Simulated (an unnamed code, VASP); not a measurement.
**In3H: VASP beside the unnamed code**

```
In H
1.0
     4.34994    0.00000    0.00000
    -2.17497    3.76715    0.00000
     0.00000    0.00000    5.97261
In H
3 1
Direct
  0.50000 0.00000 0.33333
  0.00000 0.50000 0.33333
  0.50000 0.50000 0.33333
  0.00000 0.00000 0.22794
```

Alike in both runs: task relaxation of cell and atoms; functional PBE; k mesh 6 × 6 × 4; occupations gaussian, width 0.1 eV; no spin polarisation.

|  | VASP | unnamed code |
| --- | --- | --- |
| version | VASP 6.6.1 | unnamed code |
| potentials or method | VASP PAW PBE potentials, release 64 (In_d, H) | scalar-relativistic, plane waves, PAW |
| plane-wave cutoff (eV) | 600 | 420 |
| valence electrons in the cell | 40 | 40 |

The unnamed code gave:

| Item | Value |
| --- | --- |
| gap on the k mesh at the Fermi level, each at its own relaxed structure (eV) | none |
| relaxed volume (Å³/atom) | 24.47 |
| relaxed length of the cell vector where the two differ most in proportion (Å) | 3.037 |

Task: Estimate VASP's values.

Result: gap on the k mesh at the Fermi level, each at its own relaxed structure (eV): none; relaxed volume (Å³/atom): 24.54; relaxed length of the cell vector where the two differ most in proportion (Å): 3.045.

A gap of «none» marks a metal or a gap that the smearing closes.

Wall times: PBE cell relaxation in the unnamed code, 2.4 min on one thread of Arm Neoverse V1. The times give a sense of scale, and aren't a controlled comparison. The hosts were shared, and the unnamed code was a development build.
